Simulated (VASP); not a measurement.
# Pb7Se8 (a cell with a defect) in VASP: single point with PBEsol

Aim: the single point of Pb7Se8 (a cell with a defect) with PBEsol.

All numbers are computed with VASP 6.6.1; they aren't measurements. Logs are shortened: lines on timing, memory, paths and dates and some standing lists are left out, and cuts for length are marked.

## (1) The cell of the first run

The cell holds a defect, 15 atoms: a = 8.631 Å, b = 8.631 Å, c = 8.631 Å, α = 60.00°, β = 60.00°, γ = 60.00°.

## (2) Single point, PBEsol

INCAR

```
PREC = Accurate
ENCUT = 520
EDIFF = 1E-7
ISMEAR = 0
SIGMA = 0.1
LREAL = Auto
LASPH = True
NELM = 100
ALGO = Normal
ISIF = 2
LWAVE = False
LCHARG = False
GGA = PS
NBANDS = 86
```

KPOINTS

```
Automatic mesh
0
Gamma
  4 4 4
```

POSCAR

```
Pb7Se8
1.0
   -6.1031549502      0.0000000000      6.1031549502
   -6.1031549502     -6.1031549502      0.0000000000
    0.0000000000     -6.1031549502      6.1031549502
Pb Se
7 8
Direct
    0.5000000041      0.3856129361     -0.0000000819
    0.4865721130     -0.0028811328      0.5254888703
    0.5134278132      0.5091798464      0.4745112198
    0.0254887843     -0.0028811328     -0.0134278092
   -0.0254888662      0.5091798464      0.0134278911
    0.0000000000     -0.0356725336      0.4999999222
    0.0000000000      0.5261110075      0.4999999222
    0.2607311322      0.7438741990      0.2392687900
    0.2040960798      0.2469352347      0.2959038423
    0.2571170178      0.7268758595      0.7571169400
    0.2504850381      0.2678881682      0.7504851241
    0.7495148882      0.7688583263      0.2495149660
    0.7428830723      0.2411098050      0.2428829863
    0.7392687941      0.7438742809      0.7607311363
    0.7959038464      0.2469353166      0.7040960839
```

Potentials or basis: VASP PAW PBE potentials, release 64 (Pb_d, Se).

On the command line:

```sh
cat potpaw_PBE.64/Pb_d/POTCAR potpaw_PBE.64/Se/POTCAR > POTCAR
mpirun -np 1 vasp_std > vasp.out
```

OUTCAR:

```text
PREC = Accurate
   ENCUT = 520
   EDIFF = 1E-7
   ISMEAR = 0
   LREAL = Auto
   LASPH = True
   NELM = 100
   ISIF = 2
   GGA = PS

 ion  position               nearest neighbor table
   1  0.500  0.386  1.000-  15 2.82   9 2.82  10 3.08  13 3.08   3 4.06   4 4.06   5 4.06   2 4.06

   2  0.487  0.997  0.525-  14 2.98  11 3.03  10 3.06  13 3.07  12 3.09   9 3.13   4 3.98   1 4.06

   3  0.513  0.509  0.475-   8 2.98  12 3.03  13 3.06  10 3.07  11 3.09  15 3.13   5 3.98   1 4.06

   4  0.025  0.997  0.987-   8 2.98  11 3.03  10 3.06  13 3.07  12 3.09  15 3.13   2 3.98   1 4.06

   5  0.975  0.509  0.013-  14 2.98  12 3.03  13 3.06  10 3.07  11 3.09   9 3.13   3 3.98   1 4.06

   6  0.000  0.964  0.500-   8 2.95  14 2.95   9 3.01  15 3.01  13 3.14  10 3.14   7 3.78
   7  0.000  0.526  0.500-   8 2.93  14 2.93  15 2.98   9 2.98  12 3.06  11 3.06   6 3.78
   8  0.261  0.744  0.239-   7 2.93   6 2.95   4 2.98   3 2.98
   9  0.204  0.247  0.296-   1 2.82   7 2.98   6 3.01   5 3.13   2 3.13
  10  0.257  0.727  0.757-   2 3.06   4 3.06   3 3.07   5 3.07   1 3.08   6 3.14
  11  0.250  0.268  0.750-   2 3.03   4 3.03   7 3.06   5 3.09   3 3.09
  12  0.750  0.769  0.250-   3 3.03   5 3.03   7 3.06   4 3.09   2 3.09
  13  0.743  0.241  0.243-   5 3.06   3 3.06   4 3.07   2 3.07   1 3.08   6 3.14
  14  0.739  0.744  0.761-   7 2.93   6 2.95   2 2.98   5 2.98
  15  0.796  0.247  0.704-   1 2.82   7 2.98   6 3.01   3 3.13   4 3.13

  LATTYP: Found a face centered cubic cell.
 ALAT       =    12.2063099004

  Lattice vectors:

 A1 = (  -6.1031549502,   0.0000000000,   6.1031549502)
 A2 = (  -6.1031549502,  -6.1031549502,   0.0000000000)
 A3 = (   0.0000000000,  -6.1031549502,   6.1031549502)

Analysis of symmetry for initial positions (statically):
=====================================================================
 Subroutine PRICEL returns:
 Original cell was already a primitive cell.

 Routine SETGRP: Setting up the symmetry group for a
 face centered cubic supercell.

 Subroutine GETGRP returns: Found  4 space group operations
 (whereof  1 operations were pure point group operations)
 out of a pool of 48 trial point group operations.

The static configuration has the point symmetry C_1 .
 The point group associated with its full space group is C_2v.

Analysis of symmetry for dynamics (positions and initial velocities):
=====================================================================
 Subroutine PRICEL returns:
 Original cell was already a primitive cell.

 Routine SETGRP: Setting up the symmetry group for a
 face centered cubic supercell.

 Subroutine GETGRP returns: Found  4 space group operations
 (whereof  1 operations were pure point group operations)
 out of a pool of 48 trial point group operations.

The dynamic configuration has the point symmetry C_1 .
 The point group associated with its full space group is C_2v.

 Subroutine INISYM returns: Found  4 space group operations
 (whereof  1 operations are pure point group operations),
 and found     1 'primitive' translations

----------------------------------------------------------------------------------------

                                     Primitive cell

  volume of cell :     454.6667

  direct lattice vectors                    reciprocal lattice vectors
    -6.103154950  0.000000000  6.103154950    -0.081924841  0.081924841  0.081924841
    -6.103154950 -6.103154950  0.000000000    -0.081924841 -0.081924841 -0.081924841
     0.000000000 -6.103154950  6.103154950     0.081924841 -0.081924841  0.081924841

  length of vectors
     8.631164504  8.631164504  8.631164504     0.141897987  0.141897987  0.141897987

  position of ions in fractional coordinates (direct lattice)
     0.500000004  0.385612936  0.999999918
     0.486572113  0.997118867  0.525488870
     0.513427813  0.509179846  0.474511220
     0.025488784  0.997118867  0.986572191
     0.974511134  0.509179846  0.013427891
     0.000000000  0.964327466  0.499999922
     0.000000000  0.526111007  0.499999922
     0.260731132  0.743874199  0.239268790
     0.204096080  0.246935235  0.295903842
     0.257117018  0.726875859  0.757116940
     0.250485038  0.267888168  0.750485124
     0.749514888  0.768858326  0.249514966
     0.742883072  0.241109805  0.242882986
     0.739268794  0.743874281  0.760731136
     0.795903846  0.246935317  0.704096084

  ion indices of the primitive-cell ions
   primitive index   ion index
                 1           1
                 2           2
                 3           3
                 4           4
                 5           5
                 6           6
                 7           7
                 8           8
                 9           9
                10          10
                11          11
                12          12
                13          13
                14          14
                15          15

----------------------------------------------------------------------------------------

 KPOINTS: Automatic mesh

Automatic generation of k-mesh.
 Grid dimensions read from file:
 generate k-points for:    4    4    4

 Generating k-lattice:

  Cartesian coordinates                     Fractional coordinates (reciprocal lattice)
    -0.020481210  0.020481210  0.020481210     0.250000000  0.000000000  0.000000000
    -0.020481210 -0.020481210 -0.020481210     0.000000000  0.250000000  0.000000000
     0.020481210 -0.020481210  0.020481210     0.000000000  0.000000000  0.250000000

  Length of vectors
     0.035474497  0.035474497  0.035474497

  Shift w.r.t. Gamma in fractional coordinates (k-lattice)
     0.000000000  0.000000000  0.000000000

 Subroutine IBZKPT returns following result:
 ===========================================

 Found     18 irreducible k-points:

 Following reciprocal coordinates:
            Coordinates               Weight
  0.000000  0.000000  0.000000      1.000000
  0.250000  0.000000  0.000000      4.000000
  0.000000  0.250000  0.000000      4.000000
  0.500000  0.000000  0.000000      2.000000
  0.000000  0.500000  0.000000      2.000000
  0.250000  0.250000  0.000000      4.000000
[... 10 lines left out ...]
 -0.250000  0.500000  0.250000      2.000000
  0.250000 -0.250000  0.500000      4.000000
   k-points           NKPTS =     18   k-points in BZ     NKDIM =     18   number of bands    NBANDS=     86
   number of dos      NEDOS =    301   number of ions     NIONS =     15
   total plane-waves  NPLWV = 262144
   dimension x,y,z NGX =    64 NGY =   64 NGZ =   64
   dimension x,y,z NGXF=   128 NGYF=  128 NGZF=  128
   ions per type =               7   8
   NGX,Y,Z   is equivalent  to a cutoff of  12.33, 12.33, 12.33 a.u.
   NGXF,Y,Z  is equivalent  to a cutoff of  24.65, 24.65, 24.65 a.u.
 SYSTEM =  unknown system
   PREC   = accura    normal or accurate (medium, high low for compatibility)
   ISTART =      0    job   : 0-new  1-cont  2-samecut
   ICHARG =      2    charge: 1-file 2-atom 10-const
   ISPIN  =      1    spin polarized calculation?
   LNONCOLLINEAR =      F non collinear calculations
   LSORBIT =      F    spin-orbit coupling
   LASPH  =      T    aspherical Exc in radial PAW
   ENCUT  =  520.0 eV  38.22 Ry    6.18 a.u.  16.05 16.05 16.05*2*pi/ulx,y,z
   NELM   =    100;   NELMIN=  2; NELMDL= -5     # of ELM steps
   EDIFF  = 0.1E-06   stopping-criterion for ELM
   LREAL  =      T    real-space projection
   EDIFFG = 0.1E-05   stopping-criterion for IOM
   NSW    =      0    number of steps for IOM
   IBRION =     -1    ionic relax: 0-MD 1-quasi-New 2-CG
   NFREE  =      0    steps in history (QN), initial steepest desc. (CG)
   ISIF   =      2    stress and relaxation
   ISYM   =      2    0-nonsym 1-usesym 2-fastsym
   POTIM  = 0.5000    time-step for ionic-motion
   TEBEG  =    0.0;   TEEND  =   0.0 temperature during run
   PSTRESS=    0.0 pullay stress
   NELECT =     146.0000    total number of electrons
   NUPDOWN=      -1.0000    fix difference up-down
   EMIN   =  10.00;   EMAX   =-10.00  energy-range for DOS
   EFERMI =   0.00;   METHOD = LEGACY
   ISMEAR =     0;   SIGMA  =   0.10  broadening in eV -4-tet -1-fermi 0-gaus
   EFERMI_NEDOS =   21; number of points for ismear=-14 and -15
   IALGO  =     38    algorithm
   IMIX   =      4    mixing-type and parameters
     AMIX     =   0.40;   BMIX     =  1.00
     AMIX_MAG =   1.60;   BMIX_MAG =  1.00
  volume/ion in A,a.u.               =      30.31       204.55
  Fermi-wavevector in a.u.,A,eV,Ry     =   1.121058  2.118492 17.099406  1.256771
  Thomas-Fermi vector in A             =   2.257709
   LORBIT       =      0    0 simple, 1 ext, 2 COOP (PROOUT), +10 PAW based schemes
   GGA     = PS    functional components
   LHFCALC =     F    Hartree Fock is set to
   AEXX    =    0.0000 exact exchange contribution
   IVDW    =     0    specifies the selected vdW correction
   LEPSILON=     F    determine dielectric tensor
   LRPA    =     F    only Hartree local field effects (RPA)
 non-spin polarized calculation
 Gauss-broadening in eV      SIGMA  =   0.10
  energy-cutoff  :      520.00
  volume of cell :      454.67
 maximum number of plane-waves:     12278
   NGX = 33   NGY = 33   NGZ = 33

 number of electron     146.0000003 magnetization

 Free energy of the ion-electron system (eV)
  ---------------------------------------------------
  ext. energy  EPLUGINS =         0.00000000
  ---------------------------------------------------
  free energy    TOTEN  =       -64.46937019 eV

  energy without entropy =      -64.42540232  energy(sigma->0) =      -64.44738626

 E-fermi :   3.7400     XC(G=0):  -9.3405

 val. band max:        3.7325155173   @ k =   0.5000   0.2500   0.0000
 cond. band min:       3.7419580362   @ k =   0.5000   0.5000   0.0000
 fundamental gap:      0.0094425189
 Fermi energy:         3.7400483744

 k-point     1 :       0.0000    0.0000    0.0000
  band No.  band energies     occupation
      1     -12.8439      2.00000
      2     -12.8144      2.00000
      3     -12.8038      2.00000
      4     -12.7997      2.00000
      5     -12.7599      2.00000
      6     -12.7300      2.00000
[... 77 lines left out ...]
     84       6.9592      0.00000
     85       7.2175      0.00000

 k-point     2 :       0.2500    0.0000    0.0000
  band No.  band energies     occupation
      1     -12.8387      2.00000
      2     -12.8121      2.00000
      3     -12.8042      2.00000
      4     -12.7999      2.00000
      5     -12.7599      2.00000
      6     -12.7252      2.00000
[... 1397 lines left out ...]
     84       7.4116      0.00000
     85       7.6602      0.00000

 k-point    18 :       0.2500   -0.2500    0.5000
  band No.  band energies     occupation
      1     -12.8313      2.00000
      2     -12.8086      2.00000
      3     -12.8051      2.00000
      4     -12.7999      2.00000
      5     -12.7590      2.00000
      6     -12.7037      2.00000
[... 77 lines left out ...]
     84       7.5761      0.00000
     85       7.5833      0.00000
 [bands above 85 left out]

------------------------ aborting loop because EDIFF is reached ----------------------------------------

  FORCE on cell =-STRESS in cart. coord.  units (eV):
  Direction    XX          YY          ZZ          XY          YZ          ZX
  --------------------------------------------------------------------------------------
  -------------------------------------------------------------------------------------
  Total       -3.3547788     -3.3547788     -6.1966349     -0.2256104     -0.0000000      0.0000000
  in kB      -11.8217370    -11.8217370    -21.8360111     -0.7950172     -0.0000000      0.0000000
  external PRESSURE =     -15.1598284 kB  Pullay stress =       0.0000000 kB

 VOLUME and BASIS-vectors are now :
 -----------------------------------------------------------------------------
  energy-cutoff  :      520.00
  volume of cell :      454.67
      direct lattice vectors                 reciprocal lattice vectors
    -6.103154950  0.000000000  6.103154950    -0.081924841  0.081924841  0.081924841
    -6.103154950 -6.103154950  0.000000000    -0.081924841 -0.081924841 -0.081924841
     0.000000000 -6.103154950  6.103154950     0.081924841 -0.081924841  0.081924841

 POSITION                                       TOTAL-FORCE (eV/Angst)
 -----------------------------------------------------------------------------------
     -5.40503     -8.45661      9.15473        -0.472971     -0.472971      0.000000
     -9.05520     -9.29271      6.17677        -0.000487      0.031213     -0.014236
     -6.24113     -6.00362      6.02954         0.031213     -0.000487      0.014236
     -6.24113    -12.10677      6.17676         0.031213     -0.000487     -0.014236
     -9.05520     -3.18956      6.02954        -0.000487      0.031213      0.014236
     -5.88544     -8.93702      3.05158        -0.002819     -0.002819      0.000000
     -3.21094     -6.26251      3.05158         0.093046      0.093046      0.000000
     -6.13126     -6.00027      3.05158         0.076129      0.045360      0.000000
     -2.75271     -3.31303      3.05158        -0.031518      0.134476      0.000000
     -6.00546     -9.05704      6.19003        -0.018895     -0.018895     -0.065109
     -3.16371     -6.21529      6.10908         0.067319      0.067319     -0.119442
     -9.26687     -6.21529      6.09723         0.067319      0.067319      0.119442
     -6.00546     -2.95388      6.01628        -0.018895     -0.018895      0.065109
     -9.05185     -9.18284      9.15473         0.045360      0.076129      0.000000
     -6.36461     -5.80429      9.15473         0.134476     -0.031518      0.000000
 -----------------------------------------------------------------------------------
    total drift:                               -0.038417     -0.040409      0.002649

  FREE ENERGIE OF THE ION-ELECTRON SYSTEM (eV)
  ---------------------------------------------------
  free  energy   TOTEN  =       -64.4693701935 eV

  energy  without entropy=      -64.4254023204  energy(sigma->0) =      -64.44738626
```

It took 14 min on 1 thread of AMD EPYC 9R45 (Zen 5), shared host; peak memory 0.77 GiB.

What came out:

```yaml
Free_energy: -64.4694 eV
Pressure: -1.5 GPa
Largest_force: 0.669 eV/Å
Band_gap_on_the_k_mesh: zero (bands 73 and 74 overlap by 0.22 eV)
```

Forces in eV/Å, atoms in the order of the input:
```
Pb  -0.473 -0.473  0.000
Pb   0.000  0.031 -0.014
Pb   0.031  0.000  0.014
Pb   0.031  0.000 -0.014
Pb   0.000  0.031  0.014
Pb  -0.003 -0.003  0.000
Pb   0.093  0.093  0.000
Se   0.076  0.045  0.000
Se  -0.032  0.134  0.000
Se  -0.019 -0.019 -0.065
Se   0.067  0.067 -0.119
Se   0.067  0.067  0.119
Se  -0.019 -0.019  0.065
Se   0.045  0.076  0.000
Se   0.134 -0.032  0.000
```

Levels at points of the mesh, in eV from the Fermi level:
```csv
k point,band 71,band 72,band 73,band 74,band 75,band 76
"(0.00, 0.00, 0.00)",-0.64,-0.12,0.15,0.46,0.72,1.10
"(0.50, 0.00, 0.00)",-0.76,-0.75,-0.41,-0.07,2.15,2.48
"(0.00, 0.50, 0.00)",-0.84,-0.78,-0.45,0.10,1.86,2.64
"(0.50, 0.50, 0.00)",-0.19,-0.13,0.00,0.21,1.68,1.92
"(0.50, 0.00, 0.50)",-0.30,-0.09,-0.05,0.04,1.61,1.80
```

Caveat: the PAW data sets were made with another functional, which shifts forces and pressure a little; spin-orbit coupling is left out, which moves the levels of the heavy elements.
